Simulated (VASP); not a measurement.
# Si (a cell with a defect) in VASP: single point with PBEsol

Aim: the single point of Si (a cell with a defect) with PBEsol.

Program: VASP 6.6.1. These are calculated values, not measurements. Logs are shortened: lines on timing, memory, paths and dates and some standing lists are left out, and cuts for length are marked.

## (1) The cell of the first run

The cell holds a defect, 63 atoms: a = 10.866 Å, b = 10.866 Å, c = 10.866 Å, α = 90.00°, β = 90.00°, γ = 90.00°.

## (2) Single point, PBEsol

File INCAR:

```
SYSTEM = Si
ALGO     = Normal         ! electronic algorithm
EDIFF    = 1E-6           ! SCF threshold, eV
ENCUT    = 400            ! plane-wave cutoff, eV
GGA      = PS             ! functional
GGA_COMPAT= .FALSE.      
ISIF     = 2              ! what is computed and relaxed
ISMEAR   = -1             ! smearing method
LASPH    = .TRUE.         ! aspherical terms in the spheres
LCHARG   = .TRUE.         ! write CHGCAR
LELF     = .TRUE.         ! ELF
LREAL    = Auto         
LVHAR    = .TRUE.       
LWAVE    = .FALSE.        ! write WAVECAR
NBANDS   = 163            ! bands
NELECT   = 250.0        
NELM     = 120            ! most SCF steps
PREC     = Accurate       ! precision mode
SIGMA    = 0.05           ! smearing width, eV
```

File KPOINTS:

```
k-points
0
G
  1 1 1
  0 0 0
```

File POSCAR:

```
Si
1.0
   10.8655790000      0.0000000000      0.0000000000
    0.0000000000     10.8655790000      0.0000000000
    0.0000000000      0.0000000000     10.8655790000
Si
63
Direct
    0.0001000000      0.0001000000      0.0003600000
    0.9994000000      0.0023900000      0.5020400000
    0.9994000000      0.5017800000      0.0026600000
    0.0015900000      0.5013400000      0.5016100000
    0.4980800000      0.9991000000      0.9993700000
    0.5020100000      0.9990900000      0.5011100000
    0.5020100000      0.5008400000      0.9993500000
    0.1246700000      0.1252600000      0.1255300000
    0.1254400000      0.1262400000      0.6260600000
    0.1254400000      0.6258000000      0.1265100000
    0.1263800000      0.6260600000      0.6263200000
    0.6306300000      0.1231000000      0.1233600000
    0.6241500000      0.1294600000      0.6226300000
    0.6241500000      0.6223600000      0.1297200000
    0.6278900000      0.6250000000      0.6252600000
    0.2489900000      0.2482200000      0.9993700000
    0.2489400000      0.2521100000      0.5010800000
    0.2499900000      0.7502200000      0.0003800000
    0.2522400000      0.7496000000      0.5020700000
    0.7507200000      0.2521200000      0.9993300000
    0.7484400000      0.2579600000      0.4986900000
    0.7516500000      0.7495100000      0.0026900000
    0.7512300000      0.7517100000      0.5015900000
    0.3730100000      0.3807200000      0.1233800000
    0.3792000000      0.3742000000      0.6227700000
    0.3751600000      0.8747700000      0.1255600000
    0.3761600000      0.8755700000      0.6260900000
    0.8723200000      0.3742300000      0.1296600000
    0.8748300000      0.3779700000      0.6252000000
    0.8756800000      0.8755600000      0.1265200000
    0.8759300000      0.8765000000      0.6263300000
    0.2489900000      0.9991100000      0.2484900000
    0.2499900000      0.0001200000      0.7504900000
    0.2489400000      0.5008200000      0.2523800000
    0.2522400000      0.5018000000      0.7498600000
    0.7507200000      0.9990600000      0.2523900000
    0.7516500000      0.0024200000      0.7497800000
    0.7484300000      0.4984200000      0.2582400000
    0.7512300000      0.5013300000      0.7519700000
    0.3730100000      0.1231200000      0.3809900000
    0.3751600000      0.1252900000      0.8750400000
    0.3792000000      0.6225000000      0.3744700000
    0.3761600000      0.6258200000      0.8758400000
    0.8723300000      0.1293900000      0.3744900000
    0.8756800000      0.1262500000      0.8758200000
    0.8748300000      0.6249300000      0.3782400000
    0.8759300000      0.6260600000      0.8767700000
    0.0008400000      0.2503300000      0.2506000000
    0.9995700000      0.2502500000      0.7499500000
    0.9995700000      0.7496800000      0.2505200000
    0.0008500000      0.7509600000      0.7512300000
    0.4792500000      0.2293200000      0.2295900000
    0.5002700000      0.2503500000      0.7512100000
    0.5002700000      0.7509400000      0.2506200000
    0.5001600000      0.7497300000      0.7500000000
    0.1242400000      0.3757600000      0.3760300000
    0.1250100000      0.3754700000      0.8754300000
    0.1250100000      0.8751600000      0.3757400000
    0.1254700000      0.8755900000      0.8758500000
    0.5074300000      0.4987800000      0.4990500000
    0.6256500000      0.3757800000      0.8746500000
    0.6256500000      0.8743800000      0.3760500000
    0.6253700000      0.8751900000      0.8754500000
```

Potentials or basis: VASP PAW PBE potentials, release 64 (Si).

Command:

```console
$ cat potpaw_PBE.64/Si/POTCAR > POTCAR
$ mpirun -np 1 vasp_gam > vasp.out
```

OUTCAR:

```text
SYSTEM = Si
   EDIFF = 1E-6
   ENCUT = 400
   GGA = PS
   ISIF = 2
   ISMEAR = -1
   LASPH = .TRUE.
   LREAL = Auto
   NELECT = 250.0
   NELM = 120
   PREC = Accurate

 ion  position               nearest neighbor table
   1  0.000  0.000  0.000-  59 2.35   8 2.35  45 2.35  30 2.35
   2  0.999  0.002  0.502-  31 2.34   9 2.35  58 2.38  44 2.39
   3  0.999  0.502  0.003-  47 2.34  10 2.35  57 2.38  28 2.39
   4  0.002  0.501  0.502-  29 2.34  46 2.34  56 2.35  11 2.35
   5  0.498  0.999  0.999-  26 2.34  41 2.34  63 2.35  12 2.39
   6  0.502  0.999  0.501-  40 2.34  62 2.34  13 2.35  27 2.35
[... 43 lines left out ...]
  50  1.000  0.750  0.251-  10 2.34  30 2.34  58 2.36  46 2.37
  51  0.001  0.751  0.751-  59 2.35  11 2.35  47 2.35  31 2.35
  52  0.479  0.229  0.230-  12 2.32  40 2.32  24 2.32
  53  0.500  0.250  0.751-  13 2.34  25 2.34  41 2.35  61 2.35
  54  0.500  0.751  0.251-  42 2.34  14 2.34  26 2.35  62 2.35
  55  0.500  0.750  0.750-  43 2.34  27 2.34  63 2.36  15 2.37
  56  0.124  0.376  0.376-  17 2.34  34 2.34   4 2.35  48 2.35
  57  0.125  0.375  0.875-  16 2.35  49 2.36  35 2.38   3 2.38
  58  0.125  0.875  0.376-  32 2.35  50 2.36  19 2.38   2 2.38
  59  0.125  0.876  0.876-  51 2.35   1 2.35  33 2.35  18 2.35
  60  0.507  0.499  0.499-  15 2.34  25 2.36  42 2.36
  61  0.626  0.376  0.875-   7 2.34  20 2.34  39 2.35  53 2.35
  62  0.626  0.874  0.376-  36 2.34   6 2.34  23 2.35  54 2.35
  63  0.625  0.875  0.875-   5 2.35  55 2.36  37 2.38  22 2.38

  LATTYP: Found a simple cubic cell.
 ALAT       =    10.8655790000

  Lattice vectors:

 A1 = (  10.8655790000,   0.0000000000,   0.0000000000)
 A2 = (   0.0000000000,  10.8655790000,   0.0000000000)
 A3 = (   0.0000000000,   0.0000000000,  10.8655790000)

Analysis of symmetry for initial positions (statically):
=====================================================================
 Subroutine PRICEL returns:
 Original cell was already a primitive cell.

 Routine SETGRP: Setting up the symmetry group for a
 simple cubic supercell.

 Subroutine GETGRP returns: Found  1 space group operations
 (whereof  1 operations were pure point group operations)
 out of a pool of 48 trial point group operations.

The static configuration has the point symmetry C_1 .

Analysis of symmetry for dynamics (positions and initial velocities):
=====================================================================
 Subroutine PRICEL returns:
 Original cell was already a primitive cell.

 Routine SETGRP: Setting up the symmetry group for a
 simple cubic supercell.

 Subroutine GETGRP returns: Found  1 space group operations
 (whereof  1 operations were pure point group operations)
 out of a pool of 48 trial point group operations.

The dynamic configuration has the point symmetry C_1 .

 Subroutine INISYM returns: Found  1 space group operations
 (whereof  1 operations are pure point group operations),
 and found     1 'primitive' translations

----------------------------------------------------------------------------------------

                                     Primitive cell

  volume of cell :    1282.7990

  direct lattice vectors                    reciprocal lattice vectors
    10.865579000  0.000000000  0.000000000     0.092033752  0.000000000  0.000000000
     0.000000000 10.865579000  0.000000000     0.000000000  0.092033752  0.000000000
     0.000000000  0.000000000 10.865579000     0.000000000  0.000000000  0.092033752

  length of vectors
    10.865579000 10.865579000 10.865579000     0.092033752  0.092033752  0.092033752

  position of ions in fractional coordinates (direct lattice)
     0.000100000  0.000100000  0.000360000
     0.999400000  0.002390000  0.502040000
     0.999400000  0.501780000  0.002660000
     0.001590000  0.501340000  0.501610000
     0.498080000  0.999100000  0.999370000
     0.502010000  0.999090000  0.501110000
[... 55 lines left out ...]
     0.625650000  0.874380000  0.376050000
     0.625370000  0.875190000  0.875450000

  ion indices of the primitive-cell ions
   primitive index   ion index
                 1           1
                 2           2
                 3           3
                 4           4
                 5           5
                 6           6
[... 55 lines left out ...]
                62          62
                63          63

----------------------------------------------------------------------------------------

 KPOINTS: k-points

Automatic generation of k-mesh.
 Grid dimensions read from file:
 generate k-points for:    1    1    1

 Generating k-lattice:

  Cartesian coordinates                     Fractional coordinates (reciprocal lattice)
     0.092033752  0.000000000  0.000000000     1.000000000  0.000000000  0.000000000
     0.000000000  0.092033752  0.000000000     0.000000000  1.000000000  0.000000000
     0.000000000  0.000000000  0.092033752     0.000000000  0.000000000  1.000000000

  Length of vectors
     0.092033752  0.092033752  0.092033752

  Shift w.r.t. Gamma in fractional coordinates (k-lattice)
     0.000000000  0.000000000  0.000000000

 Subroutine IBZKPT returns following result:
 ===========================================

 Found      1 irreducible k-points:

 Following reciprocal coordinates:
            Coordinates               Weight
  0.000000  0.000000  0.000000      1.000000
   k-points           NKPTS =      1   k-points in BZ     NKDIM =      1   number of bands    NBANDS=    163
   number of dos      NEDOS =    301   number of ions     NIONS =     63
   total plane-waves  NPLWV = 373248
   dimension x,y,z NGX =    72 NGY =   72 NGZ =   72
   dimension x,y,z NGXF=   144 NGYF=  144 NGZF=  144
   ions per type =              63
   NGX,Y,Z   is equivalent  to a cutoff of  11.02, 11.02, 11.02 a.u.
   NGXF,Y,Z  is equivalent  to a cutoff of  22.03, 22.03, 22.03 a.u.
 SYSTEM =  Si
   PREC   = accura    normal or accurate (medium, high low for compatibility)
   ISTART =      0    job   : 0-new  1-cont  2-samecut
   ICHARG =      2    charge: 1-file 2-atom 10-const
   ISPIN  =      1    spin polarized calculation?
   LNONCOLLINEAR =      F non collinear calculations
   LSORBIT =      F    spin-orbit coupling
   LASPH  =      T    aspherical Exc in radial PAW
   ENCUT  =  400.0 eV  29.40 Ry    5.42 a.u.  17.72 17.72 17.72*2*pi/ulx,y,z
   NELM   =    120;   NELMIN=  2; NELMDL= -5     # of ELM steps
   EDIFF  = 0.1E-05   stopping-criterion for ELM
   LREAL  =      T    real-space projection
   EDIFFG = 0.1E-04   stopping-criterion for IOM
   NSW    =      0    number of steps for IOM
   IBRION =     -1    ionic relax: 0-MD 1-quasi-New 2-CG
   NFREE  =      0    steps in history (QN), initial steepest desc. (CG)
   ISIF   =      2    stress and relaxation
   ISYM   =      2    0-nonsym 1-usesym 2-fastsym
   POTIM  = 0.5000    time-step for ionic-motion
   TEBEG  =    0.0;   TEEND  =   0.0 temperature during run
   PSTRESS=    0.0 pullay stress
   NELECT =     250.0000    total number of electrons
   NUPDOWN=      -1.0000    fix difference up-down
   EMIN   =  10.00;   EMAX   =-10.00  energy-range for DOS
   EFERMI =   0.00;   METHOD = LEGACY
   ISMEAR =    -1;   SIGMA  =   0.05  broadening in eV -4-tet -1-fermi 0-gaus
   EFERMI_NEDOS =   21; number of points for ismear=-14 and -15
   IALGO  =     38    algorithm
   IMIX   =      4    mixing-type and parameters
     AMIX     =   0.40;   BMIX     =  1.00
     AMIX_MAG =   1.60;   BMIX_MAG =  1.00
  volume/ion in A,a.u.               =      20.36       137.41
  Fermi-wavevector in a.u.,A,eV,Ry     =   0.949151  1.793635 12.257319  0.900888
  Thomas-Fermi vector in A             =   2.077407
   LORBIT       =      0    0 simple, 1 ext, 2 COOP (PROOUT), +10 PAW based schemes
   GGA     = PS    functional components
   LHFCALC =     F    Hartree Fock is set to
   AEXX    =    0.0000 exact exchange contribution
   IVDW    =     0    specifies the selected vdW correction
   LEPSILON=     F    determine dielectric tensor
   LRPA    =     F    only Hartree local field effects (RPA)
 non-spin polarized calculation
  energy-cutoff  :      400.00
  volume of cell :     1282.80
 maximum number of plane-waves:     11564
 NGX is ok and might be reduce to    70

 number of electron     249.9999974 magnetization

 Free energy of the ion-electron system (eV)
  ---------------------------------------------------
  ext. energy  EPLUGINS =         0.00000000
  ---------------------------------------------------
  free energy    TOTEN  =      -364.28049185 eV

  energy without entropy =     -364.27903864  energy(sigma->0) =     -364.27976525

 E-fermi :   5.7633     XC(G=0):  -9.4415

 val. band max:        5.3727959347   @ k =   0.0000   0.0000   0.0000
 cond. band min:       6.1431495433   @ k =   0.0000   0.0000   0.0000
 fundamental gap:      0.7703536087
 Fermi energy:         5.7632728807

 k-point     1 :       0.0000    0.0000    0.0000
  band No.  band energies     occupation
      1      -6.2839      2.00000
      2      -5.2720      2.00000
      3      -5.2275      2.00000
      4      -5.2274      2.00000
      5      -5.2180      2.00000
      6      -5.2175      2.00000
[... 129 lines left out ...]
    136       6.7277      0.00000
    137       6.7748      0.00000
 [bands above 137 left out]

------------------------ aborting loop because EDIFF is reached ----------------------------------------

  FORCE on cell =-STRESS in cart. coord.  units (eV):
  Direction    XX          YY          ZZ          XY          YZ          ZX
  --------------------------------------------------------------------------------------
  -------------------------------------------------------------------------------------
  Total      -15.8123349    -15.8271008    -15.8265792      1.3750019      1.4169417      1.3768329
  in kB      -19.7491298    -19.7675719    -19.7669205      1.7173359      1.7697175      1.7196228
  external PRESSURE =     -19.7612074 kB  Pullay stress =       0.0000000 kB

 VOLUME and BASIS-vectors are now :
 -----------------------------------------------------------------------------
  energy-cutoff  :      400.00
  volume of cell :     1282.80
      direct lattice vectors                 reciprocal lattice vectors
    10.865579000  0.000000000  0.000000000     0.092033752  0.000000000  0.000000000
     0.000000000 10.865579000  0.000000000     0.000000000  0.092033752  0.000000000
     0.000000000  0.000000000 10.865579000     0.000000000  0.000000000  0.092033752

 POSITION                                       TOTAL-FORCE (eV/Angst)
 -----------------------------------------------------------------------------------
      0.00109      0.00109      0.00391        -0.000152      0.045875      0.046976
     10.85906      0.02597      5.45496        -0.021427      0.026431     -0.007234
     10.85906      5.45213      0.02890        -0.021556     -0.008042      0.026286
      0.01728      5.44735      5.45028         0.000329      0.024096      0.024289
      5.41193     10.85580     10.85873         0.037707      0.068895      0.068470
      5.45463     10.85569      5.44485         0.009779      0.059596      0.025774
[... 55 lines left out ...]
      6.79805      9.50064      4.08600        -0.032090      0.002827     -0.032377
      6.79501      9.50945      9.51227         0.081941     -0.069721     -0.067936
 -----------------------------------------------------------------------------------
    total drift:                                0.000609     -0.000749      0.002342

  FREE ENERGIE OF THE ION-ELECTRON SYSTEM (eV)
  ---------------------------------------------------
  free  energy   TOTEN  =      -364.2804918536 eV

  energy  without entropy=     -364.2790386412  energy(sigma->0) =     -364.27976525
```

It took 5.2 min on 1 thread of Intel Xeon (Emerald Rapids), shared host; peak memory 0.69 GiB.

What came out:

```yaml
Free_energy: -364.2805 eV
Largest_force: 0.371 eV/Å
```

Forces on the atoms (eV/Å):
```
Si   0.000  0.046  0.047
Si  -0.021  0.026 -0.007
Si  -0.022 -0.008  0.026
Si   0.000  0.024  0.024
Si   0.038  0.069  0.068
Si   0.010  0.060  0.026
Si   0.009  0.026  0.061
Si  -0.034 -0.026 -0.026
Si  -0.050  0.003  0.001
Si  -0.051  0.001  0.002
Si  -0.012 -0.007 -0.007
Si  -0.211 -0.029 -0.028
Si   0.025 -0.003  0.016
Si   0.025  0.017 -0.002
Si   0.065 -0.034 -0.034
Si   0.068  0.038  0.068
Si   0.060  0.009  0.028
Si   0.047  0.001  0.046
Si   0.028 -0.024 -0.009
Si   0.027  0.009  0.060
Si   0.001 -0.155  0.003
Si  -0.008 -0.021  0.026
Si   0.025 -0.001  0.024
Si  -0.029 -0.210 -0.028
Si  -0.005  0.025  0.016
Si  -0.026 -0.033 -0.026
Si   0.001 -0.048  0.002
Si   0.016  0.025 -0.002
Si  -0.033  0.069 -0.034
Si   0.003 -0.051  0.002
Si  -0.007 -0.012 -0.008
Si   0.068  0.066  0.038
Si   0.047  0.045  0.001
Si   0.060  0.026  0.008
Si   0.027 -0.008 -0.024
Si   0.027  0.061  0.009
Si  -0.008  0.026 -0.022
Si   0.001  0.003 -0.156
Si   0.024  0.023  0.000
Si  -0.028 -0.028 -0.211
Si  -0.026 -0.027 -0.034
Si  -0.005  0.017  0.026
Si   0.001  0.001 -0.049
Si   0.015 -0.003  0.025
Si   0.003  0.003 -0.050
Si  -0.033 -0.034  0.068
Si  -0.007 -0.007 -0.012
Si  -0.032  0.028  0.026
Si   0.029 -0.105  0.029
Si   0.029  0.030 -0.105
Si  -0.003 -0.001 -0.001
Si   0.213  0.215  0.215
Si   0.026  0.027 -0.033
Si   0.026 -0.033  0.027
Si  -0.105  0.030  0.029
Si   0.003 -0.031 -0.032
Si  -0.068  0.082 -0.067
Si  -0.068 -0.067  0.082
Si  -0.026 -0.028 -0.027
Si  -0.146  0.002  0.002
Si  -0.032 -0.032  0.002
Si  -0.032  0.003 -0.032
Si   0.082 -0.070 -0.068
```

Levels at points of the mesh, in eV from the Fermi level:
| k point | band 121 | band 122 | band 123 | band 124 | band 125 | band 126 | band 127 | band 128 | band 129 | band 130 |
| --- | --- | --- | --- | --- | --- | --- | --- | --- | --- | --- |
| (0.00, 0.00, 0.00) | -1.28 | -1.28 | -0.43 | -0.43 | -0.39 | 0.38 | 0.46 | 0.46 | 0.53 | 0.56 |

Caveat: the k points lie up to 0.58 Å⁻¹ apart; the cell carries a net charge on a neutralising background, which shifts energy and pressure; the cell is charged against a uniform background, so pressure and absolute levels hang on convention; the PAW data sets were made with another functional, which shifts forces and pressure a little.
